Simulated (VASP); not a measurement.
**ZrN: single point with PBE**

The system is ZrN.

```xyz
4
Lattice="0.0000 2.3000 2.3000 2.3000 0.0000 2.3000 6.3321 6.3321 -1.7321" Properties=species:S:1:pos:R:3 pbc="T T T"
Zr    2.3000    2.3000    2.3000
Zr    4.6000    4.6000    2.3000
N     0.0000    0.0000    0.0000
N     2.3000    2.3000    0.0000
```

```json
{"Program": "VASP 6.6.1", "Task": "single point", "Functional": "PBE", "Potentials or basis": "VASP PAW PBE potentials, release 64 (Zr_sv, N)", "Cutoff": "520 eV", "k mesh": "6 × 6 × 6", "Occupations": "gaussian, width 0.05 eV", "Spin": "no spin polarisation", "Dipole correction": "no", "Further INCAR settings": "ALGO = Normal; EDIFF = 1e-06; NBANDS = 25; NELMDL = -8"}
```

The largest force is 4.875 eV/Å. The band gap on the k mesh is zero (bands 17 and 18 overlap by 0.07 eV).

Forces on the atoms (eV/Å):
```
Zr  -2.814 -2.814  2.814
Zr  -0.033 -0.033  0.033
N    2.262  2.262 -2.262
N    0.586  0.586 -0.586
```

Levels at points of the mesh, in eV from the Fermi level:
```csv
k point,band 13,band 14,band 15,band 16,band 17,band 18,band 19,band 20,band 21,band 22
"(0.00, 0.00, 0.00)",-4.03,-1.71,-0.62,-0.34,-0.34,0.91,1.30,1.30,2.89,3.01
"(0.50, 0.00, 0.00)",-4.09,-2.32,-1.33,-0.25,-0.06,0.39,2.20,2.68,3.49,4.48
"(0.00, 0.00, 0.50)",-4.03,-2.09,-0.35,-0.35,0.10,0.60,1.31,1.31,3.01,3.01
"(0.50, 0.00, 0.50)",-4.08,-2.33,-1.32,-0.26,-0.19,0.49,2.05,2.88,3.51,4.49
```

Wall time 77 s on 1 thread of Intel(R) Xeon(R) Platinum 8259CL CPU @ 2.50GHz (Skylake/Cascade Lake), on a shared host, peak memory 0.21 GiB.

Caveat: the k points lie up to 0.37 Å⁻¹ apart.
